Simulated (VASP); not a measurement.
A run of VASP 6.6.1 is set up as follows.

Contents of INCAR:

```
ALGO     = Normal         # electronic algorithm
EDIFF    = 1E-6           # SCF threshold, eV
ENCUT    = 500            # plane-wave cutoff, eV
GGA      = PE             # functional
GGA_COMPAT= False        
ISIF     = 2              # what is computed and relaxed
ISMEAR   = 0              # smearing method
LASPH    = True           # aspherical terms in the spheres
LCHARG   = False          # write CHGCAR
LREAL    = False          # projectors in reciprocal space
LWAVE    = False          # write WAVECAR
NBANDS   = 37             # bands
NELM     = 120            # most SCF steps
PREC     = Accurate       # precision mode
SIGMA    = 0.15           # smearing width, eV
```

KPOINTS

```
k-points
0
Gamma
  2 2 2
```

The input POSCAR:

```
InGaSeS4
1.0
    5.5912053996      0.0000000000      0.0000000000
    0.0000000000      5.2260574307      0.0000000000
    0.0000000000      0.0000000000      6.3712796954
In Ga Se S
1 1 1 4
Direct
    0.0000000000      0.0000000000      0.0000000000
    0.5000000000      0.5000000000      0.0000000000
    0.5000000000      0.0000000000      0.5000000000
    0.7427896320      0.2740684506      0.7678547466
    0.2572103680      0.7259315494      0.7678547466
    0.7427896320      0.7259315494      0.2321452534
    0.2572103680      0.2740684506      0.2321452534
```

Potentials or basis: VASP PAW PBE potentials, release 64 (In_d, Ga_d, Se, S).

Command:

```sh
$ cat potpaw_PBE.64/In_d/POTCAR potpaw_PBE.64/Ga_d/POTCAR potpaw_PBE.64/Se/POTCAR potpaw_PBE.64/S/POTCAR > POTCAR
$ mpirun -np 1 vasp_std > vasp.out
```

**Question.** Predict the pressure.

**Answer.** -0.2 GPa.

**Question.** What does it give for the band gap on the k mesh?

**Answer.** Zero (bands 28 and 29 overlap by 0.53 eV).

Forces in eV/Å, atoms in the order of the input:
```
In   0.000  0.000  0.000
Ga   0.000  0.000  0.000
Se   0.000  0.000  0.000
S   -0.039 -0.022  0.056
S    0.039  0.022  0.056
S   -0.039  0.022 -0.056
S    0.039 -0.022 -0.056
```

Caveat: the k points lie up to 0.60 Å⁻¹ apart, too coarse for converged energies and pressures of a metal; spin-orbit coupling is left out, which moves the levels of the heavy elements.

Timing: the PBE single point behind this (7 atoms in its input) took 60 s of wall time on one MPI rank of Intel Xeon 8481C. The host was shared with other jobs, which can slow a run.
